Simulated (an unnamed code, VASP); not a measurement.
## C3S8 in VASP and in the unnamed code

```
CELL_PARAMETERS angstrom
4.80035 0.04264 -0.04557
-0.30664 9.36659 0.12366
-1.52075 -2.34548 12.16413
ATOMIC_POSITIONS crystal
C 0.64011 0.97132 0.31354
C 0.35989 0.02868 0.68646
C 0.35284 0.20919 0.31902
C 0.64716 0.79081 0.68098
C 0.31570 0.14392 0.21063
C 0.68430 0.85608 0.78937
S 0.83616 0.83817 0.34537
S 0.16384 0.16183 0.65463
S 0.56637 0.12037 0.40862
S 0.43363 0.87963 0.59138
S 0.48705 0.98275 0.18036
S 0.51295 0.01725 0.81964
S 0.19402 0.36586 0.37818
S 0.80598 0.63414 0.62182
S 0.39428 0.53767 0.32868
S 0.60572 0.46233 0.67132
S 0.16993 0.55280 0.17702
S 0.83007 0.44720 0.82298
S 0.30852 0.38152 0.07195
S 0.69148 0.61848 0.92805
S 0.09982 0.19858 0.10054
S 0.90018 0.80142 0.89946
```

Alike in both runs: functional PBE; k mesh 4 × 2 × 2; occupations gaussian, width 0.1 eV; no spin polarisation.

The unnamed code relaxed the structure, and its values are those at the end. VASP's run is a single point on that final structure, the one shown.

|  | VASP | unnamed code |
| --- | --- | --- |
| version | VASP 6.6.1 | unnamed code |
| potentials or method | VASP PAW PBE potentials, release 64 (C, S) | scalar-relativistic, plane waves, PAW |
| plane-wave cutoff (eV) | 600 | 420 |
| valence electrons in the cell | 120 | 120 |

```csv
,VASP,unnamed code,unnamed code less VASP
gap on the k mesh at the Fermi level (eV),1.66,1.63,-0.025
least direct gap on the mesh (eV),1.74,1.72,-0.025
pressure (GPa),-0.3,0.2,+0.44
rms of the force components (eV/Å),0.073,0.010,-0.0628
```

Time and hardware:

|  | VASP | unnamed code |
| --- | --- | --- |
| wall time | not given | 76 s |
| run on | 1 core | 4 threads |
| processor | Intel Xeon 8259CL | Arm Neoverse V2 |
| launch command | `mpirun -np 1 vasp_std > vasp.out` | `dft run input.yaml --threads 4 --pin off --max-ram 8192MiB --backend cpu --events-out ev --progress --plain --runs-dir out` |

Each run was timed once on a host shared with other jobs, which can slow it. The unnamed code's time covers its whole relaxation, of 8 steps. The unnamed code was a development build. These times show the scale of the cost.
